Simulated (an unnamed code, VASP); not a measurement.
## CdF2 in VASP and in the unnamed code

```
CELL_PARAMETERS angstrom
0.00000 2.61318 2.73441
2.61318 0.00000 2.73441
2.61318 2.61318 0.00000
ATOMIC_POSITIONS crystal
Cd 0.00000 0.00000 0.00000
F 0.25000 0.25000 0.25000
F 0.75000 0.75000 0.75000
```

Change from the starting cell: strain -0.030 along x and y, +0.015 along z, atoms carried along.

Alike in both runs: task single point; functional r2SCAN; k mesh 8 × 8 × 8; occupations gaussian, width 0.05 eV; no spin polarisation.

|  | VASP | unnamed code |
| --- | --- | --- |
| version | VASP 6.6.1 | unnamed code |
| potentials or method | VASP PAW PBE potentials, release 64 (Cd_sv_GW, F) | scalar-relativistic, plane waves, PAW |
| plane-wave cutoff (eV) | 770 | 500 |
| valence electrons in the cell | 34 | 34 |

The unnamed code gave:

```
gap on the k mesh at the Fermi level (eV)                     : 3.90
least direct gap on the mesh (eV)                             : 4.30
pressure (GPa)                                                : 5.8
traceless stress, the component that is largest in VASP (GPa) : -3.60
```

Q: What did VASP give for the same quantities?

A: gap on the k mesh at the Fermi level (eV): 3.90; least direct gap on the mesh (eV): 4.30; pressure (GPa): 5.4; traceless stress, the component that is largest in VASP (GPa): -3.62.

VASP's potentials were made for PBE, not for r2SCAN. The functional is the same, so the differences come from potentials, cutoffs and numerics.

Time and hardware:

- unnamed code: 8.7 s of wall time on 1 thread (processor not recorded), started by `dft run input.yaml --threads 1 --pin off --max-ram 1228MiB --backend cpu --events-out ev --progress --plain --runs-dir out`.

Each time is that of a single run on a shared host, so it is rough. A run may also have computed things that aren't shown. The unnamed code was a development build.
